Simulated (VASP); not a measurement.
The system is FeSi.

```
Fe Si
1.0
     4.55070    0.00000    0.00000
     0.00000    4.55070    0.00000
     0.00000    0.00000    4.55070
Fe Si
4 4
Cartesian
  0.6213 0.6213 0.6213
  1.6541 3.9294 2.8966
  2.8966 1.6541 3.9294
  3.9294 2.8966 1.6541
  3.8335 3.8335 3.8335
  2.9925 0.7172 1.5582
  1.5582 2.9925 0.7172
  0.7172 1.5582 2.9925
```

Base run:

```yaml
Program: VASP 6.6.1
Functional: PBE
Potentials_or_basis: VASP PAW PBE potentials, release 64 (Fe, Si)
Cutoff: 600 eV
k_mesh: 7 × 7 × 7
Occupations: fermi-dirac, width 0.05 eV
Spin: no spin polarisation
```

Its results: band gap on the k mesh 0.14 eV (least direct gap 0.17 eV); pressure -13.6 GPa; largest force 0.255 eV/Å.

Problem. The run is repeated on the same cell with these changes: functional from PBE to r2SCAN; cutoff from 600 eV to 660 eV. What comes out?

Solution. Band gap on the k mesh 0.30 eV (least direct gap 0.32 eV); pressure -20.1 GPa; largest force 0.302 eV/Å.

Caveats: the cell stands under tension; an odd mesh through Γ misses points on the zone boundary, where band edges can lie; the PAW data sets were made with another functional, which shifts forces and pressure a little (at least some runs).

Wall time of the runs with 8 atoms in the input: PBE single point, 64 s; r2SCAN single point, 5 min. They ran on one MPI rank of virtual AMD Turin. Launch command: `mpirun -np 1 vasp_std > vasp.out`. This isn't a like-for-like benchmark. The hosts were shared with other jobs, which can slow a run.
